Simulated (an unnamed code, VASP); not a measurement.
# One calculation of CsCl, two programs

The input INCAR:

```
SYSTEM = CsCl
ALGO = Normal
EDIFF = 1E-6
ENCUT = 500
GGA = PE
GGA_COMPAT = .False.
ISIF = 2
ISMEAR = -1
LASPH = .True.
LCHARG = .True.
LELF = .True.
LREAL = .False.
LVHAR = .True.
LWAVE = .False.
NBANDS = 15
NELM = 120
PREC = Accurate
SIGMA = 0.02
```

The input KPOINTS:

```
k-points
0
Gamma
  6 6 6
  0 0 0
```

File POSCAR:

```
CsCl
1.0
    0.0000000000      3.5020953315      3.5020953315
    3.5020953315      0.0000000000      3.5020953315
    3.5020953315      3.5020953315      0.0000000000
Cs Cl
1 1
Direct
    0.0000000000      0.0000000000      0.0000000000
    0.5000000000      0.5000000000      0.5000000000
```

Input for the unnamed code:

```yaml
crystal:
  lattice:
    - [0.0, 3.5020953315, 3.5020953315]
    - [3.5020953315, 0.0, 3.5020953315]
    - [3.5020953315, 3.5020953315, 0.0]
  atoms:
    - { symbol: Cs, position: [0.0, 0.0, 0.0] }
    - { symbol: Cl, position: [0.5, 0.5, 0.5] }
kpoints:
  mp_grid: { grid: [6, 6, 6] }
  band_path:
    path:
      - [0.0, 0.0, 0.0]
      - [0.5, 0.0, 0.5]
      - [0.625, 0.25, 0.625]
      - [0.375, 0.375, 0.75]
      - [0.5, 0.5, 0.5]
      - [0.5, 0.25, 0.75]
      - [0.0, 0.5, 0.5]
    npoints: 1
hamiltonian:
  xc: pbe
scf:
  occupations: { method: fermi_dirac, width: 0.02 }
  n_extra_bands: 4
output:
  forces: true
  stress: true
  eigenvalues: true
```

Alike in both runs: task single point; functional PBE; k mesh 6 × 6 × 6; occupations fermi-dirac, width 0.02 eV; no spin polarisation.

|  | VASP | unnamed code |
| --- | --- | --- |
| version | VASP 6.6.1 | unnamed code |
| potentials or method | VASP PAW PBE potentials, release 64 (Cs_sv, Cl) | plane waves, PAW |
| plane-wave cutoff (eV) | 500 | 420 |
| valence electrons in the cell | 16 | 16 |

```tsv
	VASP	unnamed code	unnamed code less VASP
gap on the k mesh at the Fermi level (eV)	4.92	4.93	+0.010
pressure (GPa)	0.4	0.4	-0.01
```

Spin-orbit coupling is off throughout.

How long it took:

- unnamed code: 0.7 s of wall time on 4 threads of an Arm Neoverse V1, started by `dft run input.yaml --threads 4 --pin off --max-ram 5529MiB --backend cpu --events-out ev --progress --plain --runs-dir out`.

Each run was timed once on a host shared with other jobs, which can slow it. A time includes anything else that the run computed. The unnamed code was a development build.
